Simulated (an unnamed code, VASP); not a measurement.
## One calculation of Hf2Si, two programs

Contents of INCAR:

```
SYSTEM = Hf2Si
PREC = Accurate
ENCUT = 520
EDIFF = 1E-6
ISMEAR = 0
SIGMA = 0.1
LREAL = .False.
LASPH = .True.
NELM = 60
ALGO = Fast
ISIF = 2
LWAVE = .False.
LCHARG = .False.
GGA = PS
NBANDS = 33
```

The input KPOINTS:

```
Automatic mesh
0
Gamma
  10 10 10
  0 0 0
```

The input POSCAR:

```
Hf2Si
1.0
   -3.2753522240      3.2753522240      2.5828233930
    3.2753522240     -3.2753522240      2.5828233930
    3.2753522240      3.2753522240     -2.5828233930
Hf Si
4 2
Direct
    0.8435136200      0.6564863800      0.5000000000
    0.3435136200      0.8435136200      0.1870272400
    0.1564863800      0.3435136200      0.5000000000
    0.6564863800      0.1564863800      0.8129727600
    0.7500000000      0.7500000000      0.0000000000
    0.2500000000      0.2500000000      0.0000000000
```

Input for the unnamed code:

```yaml
crystal:
  lattice:
    - [-3.275352224, 3.275352224, 2.582823393]
    - [3.275352224, -3.275352224, 2.582823393]
    - [3.275352224, 3.275352224, -2.582823393]
  atoms:
    - { symbol: Hf, position: [0.84351362, 0.65648638, 0.5] }
    - { symbol: Hf, position: [0.34351362, 0.84351362, 0.18702724] }
    - { symbol: Hf, position: [0.15648638, 0.34351362, 0.5] }
    - { symbol: Hf, position: [0.65648638, 0.15648638, 0.81297276] }
    - { symbol: Si, position: [0.75, 0.75, 0.0] }
    - { symbol: Si, position: [0.25, 0.25, 0.0] }
basis:
  ecutwfc: 420
kpoints:
  mp_grid: { grid: [10, 10, 10] }
hamiltonian:
  xc: pbesol
scf:
  occupations: { method: gaussian, width: 0.1 }
output:
  forces: true
  stress: true
  eigenvalues: true
  populations: true
```

Alike in both runs: task single point; functional PBEsol; k mesh 10 × 10 × 10; occupations gaussian, width 0.1 eV; no spin polarisation.

```csv
,VASP,unnamed code
version,VASP 6.6.1,unnamed code
potentials or method,"VASP PAW PBE potentials, release 64 (Hf_pv, Si)","scalar-relativistic, plane waves, PAW"
plane-wave cutoff (eV),520,420
valence electrons in the cell,48,112
```

|  | VASP | unnamed code | unnamed code less VASP |
| --- | --- | --- | --- |
| gap on the k mesh at the Fermi level (eV) | none | none | - |
| pressure (GPa) | -2.6 | -2.4 | +0.20 |
| traceless stress, the component that is largest in VASP (GPa) | 0.14 | 0.16 | +0.021 |
| rms of the force components (eV/Å) | 0.016 | 0.021 | +0.0044 |

VASP's potentials were made for PBE, not for PBEsol. Atom by atom the forces differ by 0.004 eV/Å (rms over components). A gap of «none» marks a metal or a gap that the smearing closes. VASP's potentials hold 48 valence electrons a cell and the unnamed code's 112, so a difference there can come from the potentials and not from the codes.

Spin-orbit coupling is off throughout.

Cost of the runs:

- unnamed code: 67 s of wall time on 1 thread of an Intel Xeon at 2.7 GHz, started by `dft run input.yaml --threads 1 --pin off --max-ram 2560MiB --backend cpu --events-out ev --progress --plain --runs-dir out`.

Each run was timed once on a shared host, so it is rough. A time includes anything else that the run computed. The unnamed code was a development build. These times show the scale of the cost.
